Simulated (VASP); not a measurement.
# PaS (Pm-3m) in VASP: notebook

The runs below take PaS through single point, with PBEsol.

All numbers are computed with VASP 6.6.1; they aren't measurements. Logs are shortened: lines on timing, memory, paths and dates and some standing lists are left out, and cuts for length are marked.

## (1) The cell of the first run

Symmetry: Pm-3m, No. 221, cubic system. The conventional cell has a = 3.352 Å, b = 3.352 Å, c = 3.352 Å, α = 90.00°, β = 90.00°, γ = 90.00°. Pa (site symmetry m-3m) has 8 S at 2.90 Å and 6 Pa at 3.35 Å within 3.8 Å. Within 3.8 Å of S (site symmetry m-3m) lie 8 Pa at 2.90 Å and 6 S at 3.35 Å.

## (2) Single point, PBEsol, collinear spin

Contents of INCAR:

```
SYSTEM = PaS
PREC = Accurate
ENCUT = 520
EDIFF = 1E-7
ISMEAR = 0
SIGMA = 0.05
LREAL = .FALSE.
LASPH = .TRUE.
NELM = 150
ALGO = Normal
ISIF = 2
LWAVE = .FALSE.
LCHARG = .FALSE.
ISPIN = 2
MAGMOM = 0.05 0
LORBIT = 11
LMAXMIX = 6
GGA = PS
NBANDS = 20
```

Contents of KPOINTS:

```
Automatic mesh
0
G
  10 10 10
  0 0 0
```

Contents of POSCAR:

```
PaS
1.0
    3.3515915484      0.0000000000      0.0000000000
    0.0000000000      3.3515915484      0.0000000000
    0.0000000000      0.0000000000      3.3515915484
Pa S
1 1
Direct
    0.0000000000      0.0000000000      0.0000000000
    0.5000000000      0.5000000000      0.5000000000
```

Potentials or basis: VASP PAW PBE potentials, release 64 (Pa, S).

Launch:

```sh
$ cat potpaw_PBE.64/Pa/POTCAR potpaw_PBE.64/S/POTCAR > POTCAR
$ mpirun -np 1 vasp_std > vasp.out
```

OUTCAR:

```text
SYSTEM = PaS
   PREC = Accurate
   ENCUT = 520
   EDIFF = 1E-7
   ISMEAR = 0
   LREAL = .FALSE.
   LASPH = .TRUE.
   NELM = 150
   ISIF = 2
   ISPIN = 2
   LORBIT = 11
   GGA = PS

 ion  position               nearest neighbor table
   1  0.000  0.000  0.000-   2 2.90   2 2.90   2 2.90   2 2.90   2 2.90   2 2.90   2 2.90   2 2.90

   2  0.500  0.500  0.500-   1 2.90   1 2.90   1 2.90   1 2.90   1 2.90   1 2.90   1 2.90   1 2.90

  LATTYP: Found a simple cubic cell.
 ALAT       =     3.3515915484

  Lattice vectors:

 A1 = (   3.3515915484,   0.0000000000,   0.0000000000)
 A2 = (   0.0000000000,   3.3515915484,   0.0000000000)
 A3 = (   0.0000000000,   0.0000000000,   3.3515915484)

Analysis of symmetry for initial positions (statically):
=====================================================================
 Subroutine PRICEL returns:
 Original cell was already a primitive cell.

 Routine SETGRP: Setting up the symmetry group for a
 simple cubic supercell.

 Subroutine GETGRP returns: Found 48 space group operations
 (whereof 48 operations were pure point group operations)
 out of a pool of 48 trial point group operations.

The static configuration has the point symmetry O_h .

Analysis of symmetry for dynamics (positions and initial velocities):
=====================================================================
 Subroutine PRICEL returns:
 Original cell was already a primitive cell.

 Routine SETGRP: Setting up the symmetry group for a
 simple cubic supercell.

 Subroutine GETGRP returns: Found 48 space group operations
 (whereof 48 operations were pure point group operations)
 out of a pool of 48 trial point group operations.

The dynamic configuration has the point symmetry O_h .

Analysis of structural, dynamic, and magnetic symmetry:
=====================================================================
 Subroutine PRICEL returns:
 Original cell was already a primitive cell.

 Routine SETGRP: Setting up the symmetry group for a
 simple cubic supercell.

 Subroutine GETGRP returns: Found 48 space group operations
 (whereof 48 operations were pure point group operations)
 out of a pool of 48 trial point group operations.

The overall configuration has the point symmetry O_h .

 Subroutine INISYM returns: Found 48 space group operations
 (whereof 48 operations are pure point group operations),
 and found     1 'primitive' translations

----------------------------------------------------------------------------------------

                                     Primitive cell

  volume of cell :      37.6490

  direct lattice vectors                    reciprocal lattice vectors
     3.351591548  0.000000000  0.000000000     0.298365712  0.000000000  0.000000000
     0.000000000  3.351591548  0.000000000     0.000000000  0.298365712  0.000000000
     0.000000000  0.000000000  3.351591548     0.000000000  0.000000000  0.298365712

  length of vectors
     3.351591548  3.351591548  3.351591548     0.298365712  0.298365712  0.298365712

  position of ions in fractional coordinates (direct lattice)
     0.000000000  0.000000000  0.000000000
     0.500000000  0.500000000  0.500000000

  ion indices of the primitive-cell ions
   primitive index   ion index
                 1           1
                 2           2

----------------------------------------------------------------------------------------

 KPOINTS: Automatic mesh

Automatic generation of k-mesh.
 Grid dimensions read from file:
 generate k-points for:   10   10   10

 Generating k-lattice:

  Cartesian coordinates                     Fractional coordinates (reciprocal lattice)
     0.029836571  0.000000000  0.000000000     0.100000000  0.000000000  0.000000000
     0.000000000  0.029836571  0.000000000     0.000000000  0.100000000  0.000000000
     0.000000000  0.000000000  0.029836571     0.000000000  0.000000000  0.100000000

  Length of vectors
     0.029836571  0.029836571  0.029836571

  Shift w.r.t. Gamma in fractional coordinates (k-lattice)
     0.000000000  0.000000000  0.000000000

 Subroutine IBZKPT returns following result:
 ===========================================

 Found     56 irreducible k-points:

 Following reciprocal coordinates:
            Coordinates               Weight
  0.000000  0.000000  0.000000      1.000000
  0.100000  0.000000  0.000000      6.000000
  0.200000  0.000000  0.000000      6.000000
  0.300000  0.000000  0.000000      6.000000
  0.400000  0.000000  0.000000      6.000000
  0.500000  0.000000  0.000000      3.000000
[... 16 lines left out ...]
  0.200000  0.100000  0.100000     24.000000
  0.300000  0.100000  0.100000     24.000000
 [... further k-points ...]
   k-points           NKPTS =     56   k-points in BZ     NKDIM =     56   number of bands    NBANDS=     20
   number of dos      NEDOS =    301   number of ions     NIONS =      2
   total plane-waves  NPLWV =  21952
   dimension x,y,z NGX =    28 NGY =   28 NGZ =   28
   dimension x,y,z NGXF=    56 NGYF=   56 NGZF=   56
   ions per type =               1   1
   NGX,Y,Z   is equivalent  to a cutoff of  13.89, 13.89, 13.89 a.u.
   NGXF,Y,Z  is equivalent  to a cutoff of  27.78, 27.78, 27.78 a.u.
 SYSTEM =  PaS
   PREC   = accura    normal or accurate (medium, high low for compatibility)
   ISTART =      0    job   : 0-new  1-cont  2-samecut
   ICHARG =      2    charge: 1-file 2-atom 10-const
   ISPIN  =      2    spin polarized calculation?
   LNONCOLLINEAR =      F non collinear calculations
   LSORBIT =      F    spin-orbit coupling
   LASPH  =      T    aspherical Exc in radial PAW
   ENCUT  =  520.0 eV  38.22 Ry    6.18 a.u.   6.23  6.23  6.23*2*pi/ulx,y,z
   NELM   =    150;   NELMIN=  2; NELMDL= -5     # of ELM steps
   EDIFF  = 0.1E-06   stopping-criterion for ELM
   LREAL  =      F    real-space projection
   EDIFFG = 0.1E-05   stopping-criterion for IOM
   NSW    =      0    number of steps for IOM
   IBRION =     -1    ionic relax: 0-MD 1-quasi-New 2-CG
   NFREE  =      0    steps in history (QN), initial steepest desc. (CG)
   ISIF   =      2    stress and relaxation
   ISYM   =      2    0-nonsym 1-usesym 2-fastsym
   POTIM  = 0.5000    time-step for ionic-motion
   TEBEG  =    0.0;   TEEND  =   0.0 temperature during run
   PSTRESS=    0.0 pullay stress
   NELECT =      19.0000    total number of electrons
   NUPDOWN=      -1.0000    fix difference up-down
   EMIN   =  10.00;   EMAX   =-10.00  energy-range for DOS
   EFERMI =   0.00;   METHOD = LEGACY
   ISMEAR =     0;   SIGMA  =   0.05  broadening in eV -4-tet -1-fermi 0-gaus
   EFERMI_NEDOS =   21; number of points for ismear=-14 and -15
   IALGO  =     38    algorithm
   IMIX   =      4    mixing-type and parameters
     AMIX     =   0.40;   BMIX     =  1.00
     AMIX_MAG =   1.60;   BMIX_MAG =  1.00
  volume/ion in A,a.u.               =      18.82       127.03
  Fermi-wavevector in a.u.,A,eV,Ry     =   1.303392  2.463053 23.113984  1.698830
  Thomas-Fermi vector in A             =   2.434397
   LORBIT       =     11    0 simple, 1 ext, 2 COOP (PROOUT), +10 PAW based schemes
   GGA     = PS    functional components
   LHFCALC =     F    Hartree Fock is set to
   AEXX    =    0.0000 exact exchange contribution
   IVDW    =     0    specifies the selected vdW correction
   LEPSILON=     F    determine dielectric tensor
   LRPA    =     F    only Hartree local field effects (RPA)
 spin polarized calculation
 Gauss-broadening in eV      SIGMA  =   0.05
  energy-cutoff  :      520.00
  volume of cell :       37.65
 maximum number of plane-waves:      1064
 NGX is ok and might be reduce to    28
   NGX = 13   NGY = 13   NGZ = 13

 number of electron      18.9999998 magnetization      -0.0044248

 number of electron      18.9999998 magnetization       0.0008188

 Free energy of the ion-electron system (eV)
  ---------------------------------------------------
  ext. energy  EPLUGINS =         0.00000000
  ---------------------------------------------------
  free energy    TOTEN  =       -17.14883684 eV

  energy without entropy =      -17.14400506  energy(sigma->0) =      -17.14642095

 E-fermi :  12.8876     XC(G=0): -12.2463

 val. band max:       12.8740517604   @ k =   0.4000   0.3000   0.0000
 cond. band min:      12.9015235976   @ k =   0.2000   0.2000   0.0000
 fundamental gap:      0.0274718372
 Fermi energy:        12.8875599683

 spin component 1

 k-point     1 :       0.0000    0.0000    0.0000
  band No.  band energies     occupation
      1     -29.5002      1.00000
      2      -5.3249      1.00000
      3      -5.3249      1.00000
      4      -5.3249      1.00000
      5      -2.6094      1.00000
      6       9.7276      1.00000
[... 12 lines left out ...]
     19      17.6325      0.00000
     20      17.6325      0.00000
[... 507 lines left out ...]
 k-point    24 :       0.3000    0.1000    0.1000
  band No.  band energies     occupation
      1     -29.3895      1.00000
      2      -7.0739      1.00000
      3      -5.4279      1.00000
      4      -5.3222      1.00000
      5      -0.7670      1.00000
      6       6.5939      1.00000
[... 12 lines left out ...]
     19      18.5382      0.00000
     20      18.6398      0.00000

 [... further k-points ...]

 spin component 2

 k-point     1 :       0.0000    0.0000    0.0000
  band No.  band energies     occupation
      1     -29.4999      1.00000
      2      -5.3247      1.00000
      3      -5.3247      1.00000
      4      -5.3247      1.00000
      5      -2.6094      1.00000
      6       9.7277      1.00000
[... 12 lines left out ...]
     19      17.6327      0.00000
     20      17.6327      0.00000
[... 507 lines left out ...]
 k-point    24 :       0.3000    0.1000    0.1000
  band No.  band energies     occupation
      1     -29.3891      1.00000
      2      -7.0737      1.00000
      3      -5.4276      1.00000
      4      -5.3219      1.00000
      5      -0.7669      1.00000
      6       6.5940      1.00000
[... 12 lines left out ...]
     19      18.5384      0.00000
     20      18.6400      0.00000

 [... further k-points ...]
[... 5 lines left out ...]
  --------------------------------------------------------------------------------------
  -------------------------------------------------------------------------------------
  Total       -0.0440517     -0.0440517     -0.0440517      0.0000000     -0.0000000     -0.0000000
  in kB       -1.8746492     -1.8746492     -1.8746492      0.0000000     -0.0000000     -0.0000000
  external PRESSURE =      -1.8746492 kB  Pullay stress =       0.0000000 kB

 VOLUME and BASIS-vectors are now :
 -----------------------------------------------------------------------------
  energy-cutoff  :      520.00
  volume of cell :       37.65
      direct lattice vectors                 reciprocal lattice vectors
     3.351591548  0.000000000  0.000000000     0.298365712  0.000000000  0.000000000
     0.000000000  3.351591548  0.000000000     0.000000000  0.298365712  0.000000000
     0.000000000  0.000000000  3.351591548     0.000000000  0.000000000  0.298365712

 POSITION                                       TOTAL-FORCE (eV/Angst)
 -----------------------------------------------------------------------------------
      0.00000      0.00000      0.00000         0.000000      0.000000      0.000000
      1.67580      1.67580      1.67580         0.000000      0.000000      0.000000
 -----------------------------------------------------------------------------------
    total drift:                               -0.000000      0.000000      0.000000

  FREE ENERGIE OF THE ION-ELECTRON SYSTEM (eV)
  ---------------------------------------------------
  free  energy   TOTEN  =       -17.1488368393 eV

  energy  without entropy=      -17.1440050638  energy(sigma->0) =      -17.14642095

 total charge

# of ion       s       p       d       f       tot
--------------------------------------------------
    1        2.178   5.863   1.471   1.396  10.908
    2        1.309   2.388   0.000   0.000   3.697
--------------------------------------------------
tot          3.487   8.250   1.471   1.396  14.605

 magnetization (x)

# of ion       s       p       d       f       tot
--------------------------------------------------
    1        0.000   0.000   0.000   0.000   0.001
    2       -0.000  -0.000   0.000   0.000  -0.000
--------------------------------------------------
tot          0.000  -0.000   0.000   0.000   0.001
```

Wall time 37 s (1 thread of Intel Xeon 6975P-C (Granite Rapids), shared host); peak memory 0.23 GiB.

Results:

```yaml
Free_energy: -17.1488 eV
Pressure: -0.2 GPa
Net_moment: 0.00 μB per cell
Valence_electrons_inside_the_program's_atomic_spheres: Pa 10.91; S 3.70
```

Caveat: the PAW data sets were made with another functional, which shifts forces and pressure a little; spin-orbit coupling is left out, which moves the levels of the heavy elements.

## (3) Single point, PBEsol, collinear spin

This run uses another cell than the first one, of 22.69 Å³/atom.

Contents of INCAR:

```
ALGO = Normal
EDIFF = 1E-7
ENCUT = 520
GGA = PS
ISIF = 2
ISMEAR = 0
ISPIN = 2
LASPH = T
LCHARG = T
LELF = T
LMAXMIX = 6
LORBIT = 11
LREAL = F
LVHAR = T
LWAVE = F
MAGMOM = 2 0
NBANDS = 20
NELM = 150
PREC = Accurate
SIGMA = 0.05
```

Contents of KPOINTS:

```
k-points
0
Gamma
  6 6 6
```

Contents of POSCAR:

```
PaS
1.0
    3.5667795068      0.0000000000      0.0000000000
    0.0000000000      3.5667795068      0.0000000000
    0.0000000000      0.0000000000      3.5667795068
Pa S
1 1
Direct
    0.0000000000      0.0000000000      0.0000000000
    0.5000000000      0.5000000000      0.5000000000
```

Potentials or basis: VASP PAW PBE potentials, release 64 (Pa, S).

Launch:

```sh
$ cat potpaw_PBE.64/Pa/POTCAR potpaw_PBE.64/S/POTCAR > POTCAR
$ mpirun -np 1 vasp_std > vasp.out
```

Wall time 19 s (1 thread of Intel Xeon 6975P-C (Granite Rapids), shared host); peak memory 0.2 GiB.

Results (log left out):

```yaml
Free_energy: -16.6606 eV
Pressure: -17.1 GPa
Band_gap_on_the_k_mesh: zero (filled and empty bands overlap)
Net_moment: 0.98 μB per cell
Site_moments: Pa +0.86; S -0.02 μB
Valence_electrons_inside_the_program's_atomic_spheres: Pa 10.53; S 3.63
```

Levels at points of the mesh, in eV from the Fermi level:
Spin up:
```
           k point  band 8  band 9  band 10  band 11  band 12  band 13
(0.00, 0.00, 0.00)   -3.04   -2.32    -2.32     0.23     0.23     0.23
(0.50, 0.00, 0.00)   -3.73   -1.14    -0.66     0.00     0.27     0.27
(0.50, 0.50, 0.00)   -3.13   -1.79     0.16     0.16     0.67     0.74
(0.50, 0.50, 0.50)   -6.44    0.32     0.32     0.32     0.74     0.86
```
Spin down:
```csv
k point,band 7,band 8,band 9,band 10,band 11,band 12
"(0.00, 0.00, 0.00)",-2.97,-2.97,-2.00,-2.00,0.63,0.63
"(0.50, 0.00, 0.00)",-3.68,-3.68,-0.75,-0.32,0.48,0.69
"(0.50, 0.50, 0.00)",-4.46,-3.08,-1.45,0.64,0.64,0.86
"(0.50, 0.50, 0.50)",-6.36,-6.36,0.81,0.81,0.81,1.13
```

Caveat: the cell stands under tension; the PAW data sets were made with another functional, which shifts forces and pressure a little; spin-orbit coupling is left out, which moves the levels of the heavy elements.

(Part 1 of 2 ends here.)

The gap in the log of VASP goes by the Fermi energy; the results here count the filled bands.